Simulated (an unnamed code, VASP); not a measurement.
**InSb: VASP beside the unnamed code**

```
In Sb
1.0
     0.00000    3.22496    3.22496
     3.22496    0.00000    3.22496
     3.22496    3.22496    0.00000
In Sb
1 1
Direct
  0.00000 0.00000 0.00000
  0.75000 0.75000 0.75000
```

Alike in both runs: task relaxation of cell and atoms; functional LDA; k mesh 12 × 12 × 12; occupations fermi-dirac, width 0.15 eV; no spin polarisation.

|  | VASP | unnamed code |
| --- | --- | --- |
| version | VASP 6.6.1 | unnamed code |
| potentials or method | VASP PAW LDA potentials, release 64 (In_d, Sb), cutoff 500 eV | scalar-relativistic, plane waves, PAW |
| valence electrons in the cell | 18 | 28 |

The unnamed code gave:

| Item | Value |
| --- | --- |
| gap on the k mesh at the Fermi level, each at its own relaxed structure (eV) | none |
| relaxed volume (Å³/atom) | 33.56 |
| relaxed cell length with the largest relative difference (Å) | 4.562 |

Which values does VASP return?

gap on the k mesh at the Fermi level, each at its own relaxed structure (eV): none; relaxed volume (Å³/atom): 33.63; relaxed cell length with the largest relative difference (Å): 4.565.

LDA's correlation is that of Perdew and Zunger in VASP and of Perdew and Wang (1992) in the unnamed code. A gap of «none» marks a metal or a gap that the smearing closes. VASP's potentials hold 18 valence electrons a cell and the unnamed code's 28, so a difference there can come from the potentials and not from the codes.

Spin-orbit coupling is off throughout.

How long it took:

|  | VASP | unnamed code |
| --- | --- | --- |
| wall time | not given | 10 s |
| run on | 1 core | 4 threads |
| processor | Intel Xeon 6975P-C (Granite Rapids) | Arm Neoverse V1 |
| launch command | `mpirun -np 1 vasp_std > vasp.out` | `dft run input.yaml --threads 4 --pin off --max-ram 10240MiB --backend cpu --events-out ev --progress --plain --runs-dir out` |

Each run was timed once on a host shared with other jobs, which can slow it. The unnamed code's time covers its whole relaxation, of 4 steps. The unnamed code was a development build. These times show the scale of the cost.
